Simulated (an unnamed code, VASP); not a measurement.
## InSb: VASP beside the unnamed code

File INCAR:

```
SYSTEM = InSb
  PREC = Accurate
  ENCUT = 400
  EDIFF = 1E-6
  ISMEAR = 0
  SIGMA = 0.05
  LREAL = .False.
  LASPH = .True.
  NELM = 120
  ALGO = Normal
  ISIF = 2
  LWAVE = .False.
  LCHARG = .True.
  LDIPOL = .True.
  IDIPOL = 3
  DIPOL = 0.5 0.5 0.257
  GGA = PE
  IVDW = 12
  LELF = .True.
  LVHAR = .True.
  LVACPOTAV = .True.
  NBANDS = 16
  GGA_COMPAT = .False.
  NELMDL = -8
```

KPOINTS

```
Automatic mesh
0
Gamma
  6 6 1
  0 0 0
```

Contents of POSCAR:

```
InSb
1.0
    4.6453219063      0.0000000000      0.0000000000
   -2.3226609532      4.0229667796      0.0000000000
    0.0000000000      0.0000000000     19.0491162848
In Sb
1 1
Direct
    0.3333333333      0.6666666667      0.2768925374
    0.6666666667      0.3333333333      0.2362314310
```

Input for the unnamed code:

```yaml
crystal:
  lattice:
    - [4.6453223757, 0.0, 0.0]
    - [-2.3226611879, 4.0229671861, 0.0]
    - [0.0, 0.0, 19.049114952]
  atoms:
    - { symbol: In, position: [0.3333333333, 0.6666666667, 0.2768925217] }
    - { symbol: Sb, position: [0.6666666667, 0.3333333333, 0.2362314476] }
basis:
  ecutwfc: 420
kpoints:
  mp_grid: { grid: [6, 6, 1] }
hamiltonian:
  xc: pbe
  pseudopotentials: { kind: paw, paw: { folder: soft_1 } }
  dispersion: d3bj
scf:
  occupations: { method: gaussian, width: 0.05 }
output:
  forces: true
  eigenvalues: true
efield:
  axis: 3
  dipole_correction: true
  ramp_width: 0.04
```

Alike in both runs: task single point; functional PBE; dispersion D3(BJ); k mesh 6 × 6 × 1; occupations gaussian, width 0.05 eV; no spin polarisation.

|  | VASP | unnamed code |
| --- | --- | --- |
| version | VASP 6.6.1 | unnamed code |
| potentials or method | VASP PAW PBE potentials, release 64 (In_d, Sb), cutoff 400 eV | scalar-relativistic, plane waves, PAW |
| valence electrons in the cell | 18 | 28 |

The unnamed code gave:

* gap on the k mesh at the Fermi level (eV): 0.76
* least direct gap on the mesh (eV): 0.76
* rms of the force components (eV/Å): 0.007

**Question.** Which values does VASP return?

**Answer.** gap on the k mesh at the Fermi level (eV): 0.74; least direct gap on the mesh (eV): 0.74; rms of the force components (eV/Å): 0.009.

Atom by atom the forces differ by 0.002 eV/Å (rms over components). VASP's potentials hold 18 valence electrons a cell and the unnamed code's 28, so a difference there can come from the potentials and not from the codes.

Spin-orbit coupling is off throughout.

Cost of the runs:

- unnamed code: 3.2 s of wall time on 1 thread of an Intel Xeon Platinum 8559C (Emerald Rapids), started by `dft run input.yaml --threads 1 --pin off --max-ram 3072MiB --backend cpu --events-out ev --progress --plain --runs-dir out`.

Each run was timed once on a host shared with other jobs, which can slow it. A time includes anything else that the run computed. The unnamed code was a development build. These times show the scale of the cost.
